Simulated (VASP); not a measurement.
Input of a VASP 6.6.1 run:

The input INCAR:

```
  PREC = Accurate
  ENCUT = 520
  EDIFF = 1E-7
  ISMEAR = -1
  SIGMA = 0.02
  LREAL = F
  LASPH = T
  NELM = 60
  ALGO = Normal
  ISIF = 2
  LWAVE = F
  LCHARG = T
  GGA = PE
  LELF = T
  LVHAR = T
  NBANDS = 45
```

The input KPOINTS:

```
regular mesh
0
Gamma
  7 7 7
```

The input POSCAR:

```
LiNbO3
1.0
    2.5750991265      1.4867341739      4.6217700000
   -2.5750991265      1.4867341739      4.6217700000
    0.0000000000     -2.9734683477      4.6217700000
Li Nb O
2 2 6
Direct
    0.2776610929      0.2776610929      0.2776610929
    0.7776610929      0.7776610929      0.7776610929
   -0.0043678068     -0.0043678068     -0.0043678068
    0.4956321932      0.4956321932      0.4956321932
    0.1025704477      0.3585432968      0.7148929694
    0.7148929694      0.1025704477      0.3585432968
    0.3585432968      0.7148929694      0.1025704477
    0.2148929694      0.8585432968      0.6025704477
    0.8585432968      0.6025704477      0.2148929694
    0.6025704477      0.2148929694      0.8585432968
```

Potentials or basis: VASP PAW PBE potentials, release 64 (Li_sv, Nb_sv, O).

Launch:

```sh
$ cat potpaw_PBE.64/Li_sv/POTCAR potpaw_PBE.64/Nb_sv/POTCAR potpaw_PBE.64/O/POTCAR > POTCAR
$ mpirun -np 1 vasp_std > vasp.out
```

**Question.** Predict the band gap on the k mesh.

**Answer.** 3.56 eV (least direct gap 3.62 eV).

**Question.** Estimate the largest force.

**Answer.** 0.024 eV/Å.

Forces on the atoms (eV/Å):
```
Li   0.000  0.000 -0.013
Li   0.000  0.000 -0.013
Nb   0.000  0.000 -0.024
Nb   0.000  0.000 -0.024
O    0.008 -0.006  0.012
O    0.001  0.010  0.012
O   -0.009 -0.004  0.012
O    0.009 -0.004  0.012
O   -0.008 -0.006  0.012
O   -0.001  0.010  0.012
```

 A k mesh can miss the band edges.

Run time: the PBE single point behind this (10 atoms in its input) needed 4.1 min of wall time on one MPI rank of Intel Xeon Platinum 8559C (Emerald Rapids). The host was shared, so the time is rough.
